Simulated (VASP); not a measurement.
# Zr2TaGe2: single point with PBE

Zr2TaGe2:

```
Zr Ta Ge
1.0
     4.05517    0.00000    0.00000
    -2.02758    3.51188    0.00000
     0.00000    0.00000   14.40729
Zr Ta Ge
4 2 4
Direct
  0.33333 0.66667 0.32297
  0.33333 0.66667 0.82297
  0.66667 0.33333 0.17703
  0.66667 0.33333 0.67703
  0.00000 0.00000 0.50000
  0.00000 0.00000 0.00000
  0.33333 0.66667 0.09194
  0.33333 0.66667 0.59194
  0.66667 0.33333 0.40806
  0.66667 0.33333 0.90806
```

```yaml
Program: VASP 6.6.1
Task: single point
Functional: PBE
Potentials_or_basis: VASP PAW PBE potentials, release 64 (Zr_sv, Ta_pv, Ge_d)
Cutoff: 620 eV
k_mesh: 6 × 6 × 2
Occupations: gaussian, width 0.2 eV
Spin: no spin polarisation
```

```yaml
Pressure: 0.2 GPa
Largest_force: 0.038 eV/Å
Band_gap_on_the_k_mesh: zero (bands 63 and 64 overlap by 0.69 eV)
```

Forces in eV/Å, atoms in the order of the input:
```
Zr   0.000  0.000 -0.026
Zr   0.000  0.000 -0.026
Zr   0.000  0.000  0.026
Zr   0.000  0.000  0.026
Ta   0.000  0.000  0.000
Ta   0.000  0.000  0.000
Ge   0.000  0.000 -0.038
Ge   0.000  0.000 -0.038
Ge   0.000  0.000  0.038
Ge   0.000  0.000  0.038
```

Levels at points of the mesh, in eV from the Fermi level:
```tsv
k point	band 61	band 62	band 63	band 64	band 65	band 66
(0.00, 0.00, 0.00)	-0.66	-0.66	0.05	0.05	0.13	0.25
(0.50, 0.00, 0.00)	-0.95	-0.85	0.22	0.81	0.82	0.91
(0.00, 0.00, 0.50)	-1.05	-1.05	0.13	0.13	0.57	0.57
(0.50, 0.00, 0.50)	-0.94	-0.94	0.40	0.40	0.98	0.99
```

Run time: 5.4 min on 4 MPI ranks on AMD EPYC 7R13 Processor (Zen 3) (shared host), peak memory 0.74 GiB a rank.

Caveat: spin-orbit coupling is left out, which moves the levels of the heavy elements.
